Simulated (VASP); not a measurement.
A run of VASP 6.6.1:

INCAR

```
PREC     = Accurate       # precision mode
ENCUT    = 520            # plane-wave cutoff, eV
EDIFF    = 1E-6           # SCF threshold, eV
ISMEAR   = 0              # smearing method
SIGMA    = 0.1            # smearing width, eV
LREAL    = F              # projectors in reciprocal space
LASPH    = T              # aspherical terms in the spheres
NELM     = 80             # most SCF steps
ALGO     = Normal         # electronic algorithm
ISIF     = 2              # what is computed and relaxed
LWAVE    = F              # write WAVECAR
LCHARG   = T              # write CHGCAR
GGA      = PE             # functional
LELF     = T              # ELF
LVHAR    = T            
NBANDS   = 14             # bands
```

KPOINTS

```
Automatic mesh
0
Gamma
  14 14 14
```

File POSCAR:

```
BaAs
1.0
    4.0171727347      0.0000000000      0.0000000000
    0.0000000000      4.0171727347      0.0000000000
    0.0000000000      0.0000000000      4.0171727347
Ba As
1 1
Direct
    0.0000000000      0.0000000000      0.0000000000
    0.5000000000      0.5000000000      0.5000000000
```

Potentials or basis: VASP PAW PBE potentials, release 64 (Ba_sv, As).

The run is started by

```bash
$ cat potpaw_PBE.64/Ba_sv/POTCAR potpaw_PBE.64/As/POTCAR > POTCAR
$ mpirun -np 1 vasp_std > vasp.out
```

Hardware: 1 thread of Intel Xeon 8481C (shared host).

Question: Estimate the wall time of this run.

Answer: Wall time 35 s on 1 thread of Intel Xeon 8481C, on a shared host, peak memory 0.26 GiB. Counts: scf iterations 13, k points 120.
